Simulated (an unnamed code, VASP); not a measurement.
Be4B2Se in VASP and in the unnamed code

Contents of INCAR:

```
SYSTEM = Be4B2Se
PREC = Accurate ; ENCUT = 600
EDIFF = 1E-6 ; ISMEAR = 0
SIGMA = 0.1 ; LREAL = .FALSE.
LASPH = .TRUE. ; NELM = 60
ALGO = Normal ; ISIF = 3
LWAVE = .FALSE. ; LCHARG = .FALSE.
GGA = PE ; IBRION = 2
NSW = 90 ; EDIFFG = -0.04
```

KPOINTS

```
Automatic mesh
0
G
  6 6 4
  0 0 0
```

The input POSCAR:

```
Be4B2Se
1.0
    3.8771720700      0.0000000000      0.0000000000
   -1.9385860300      3.3577295000      0.0000000000
    0.0000000000      0.0000000000      6.7622730500
Be B Se
4 2 1
Direct
    0.5000000000      0.0000000000      0.0000000000
    0.0000000000      0.5000000000      0.0000000000
    0.5000000000      0.5000000000      0.0000000000
    0.0000000000      0.0000000000      0.0000000000
    0.0000000000      0.0000000000      0.7846798200
    0.0000000000      0.0000000000      0.2153201800
    0.0000000000      0.0000000000      0.5000000000
```

Input for the unnamed code:

```yaml
crystal:
  lattice:
    - [3.87717207, 0.0, 0.0]
    - [-1.93858603, 3.3577295, 0.0]
    - [0.0, 0.0, 6.76227305]
  atoms:
    - { symbol: Be, position: [0.5, 0.0, 0.0] }
    - { symbol: Be, position: [0.0, 0.5, 0.0] }
    - { symbol: Be, position: [0.5, 0.5, 0.0] }
    - { symbol: Be, position: [0.0, 0.0, 0.0] }
    - { symbol: B, position: [0.0, 0.0, 0.78467982] }
    - { symbol: B, position: [0.0, 0.0, 0.21532018] }
    - { symbol: Se, position: [0.0, 0.0, 0.5] }
basis:
  ecutwfc: 420
kpoints:
  mp_grid: { grid: [6, 6, 4] }
hamiltonian:
  xc: pbe
scf:
  occupations: { method: gaussian, width: 0.1 }
  lower_state_search: "off"
output:
  forces: true
  stress: true
  eigenvalues: true
relax:
  adjacent_minimum: "off"
  f_tol: 0.04
  max_steps: 70
  cell: { stress_tol: 0.4 }
```

Alike in both runs: task relaxation of cell and atoms; functional PBE; k mesh 6 × 6 × 4; occupations gaussian, width 0.1 eV; no spin polarisation.

|  | VASP | unnamed code |
| --- | --- | --- |
| version | VASP 6.6.1 | unnamed code |
| potentials or method | VASP PAW PBE potentials, release 64 (Be, B, Se), cutoff 600 eV | scalar-relativistic, plane waves, PAW |
| valence electrons in the cell | 20 | 30 |

```csv
,VASP,unnamed code,unnamed code less VASP
"gap on the k mesh at the Fermi level, each at its own relaxed structure (eV)",none,none,-
relaxed volume (Å³/atom),15.16,15.14,-0.025
relaxed cell length with the largest relative difference (Å),7.017,7.008,-0.0086
```

A gap of «none» marks a metal or a gap that the smearing closes. VASP's potentials hold 20 valence electrons a cell and the unnamed code's 30, so a difference there can come from the potentials and not from the codes.

Noted on VASP's run: the volume moved by over 15 %.

Time and hardware:

- unnamed code: 18 s of wall time on 1 thread of an Intel Xeon Platinum 8259CL (Skylake/Cascade Lake), started by `dft run input.yaml --threads 1 --pin off --max-ram 2048MiB --backend cpu --events-out ev --progress --plain --runs-dir out`.

Each time is that of a single run on a shared host, so it is rough. The unnamed code's time covers its whole relaxation, of 6 steps. The unnamed code was a development build.
